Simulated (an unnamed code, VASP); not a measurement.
# Two plane-wave programs on WS2

```
W S
1.0
     3.18802    0.00000    0.00000
    -1.59401    2.76091    0.00000
     0.00000    0.00000   14.79938
W S
2 4
Cartesian
  0.0000 1.8406 3.6998
  1.5940 0.9203 11.0995
  0.0000 1.8406 9.5286
  1.5940 0.9203 2.1289
  0.0000 1.8406 12.6705
  1.5940 0.9203 5.2708
```

Alike in both runs: functional PBE; k mesh 12 × 12 × 2; occupations fermi-dirac, width 0.02 eV; no spin polarisation.

The unnamed code relaxed the structure, and its values are those at the end. VASP's run is a single point on that final structure, the one shown.

|  | VASP | unnamed code |
| --- | --- | --- |
| version | VASP 6.6.1 | unnamed code |
| potentials or method | VASP PAW PBE potentials, release 64 (W_sv, S) | PAW plane waves |
| plane-wave cutoff (eV) | 520 | 420 |
| valence electrons in the cell | 52 | 52 |

```tsv
	VASP	unnamed code	unnamed code less VASP
gap on the k mesh at the Fermi level (eV)	1.63	1.62	-0.013
pressure (GPa)	0.0	0.0	+0.05
```

The functional is the same, so the differences come from potentials, cutoffs and numerics.

Spin-orbit coupling is off throughout.

Time and hardware:

- unnamed code: 56 s of wall time on 2 threads of an Arm Neoverse V1, started by `dft run input.yaml --threads 2 --pin off --max-ram 5632MiB --backend cpu --events-out ev --progress --plain --runs-dir out`.

Each time is that of a single run on a host shared with other jobs, which can slow it. The unnamed code's time covers its whole relaxation, of 13 steps. The unnamed code was a development build.
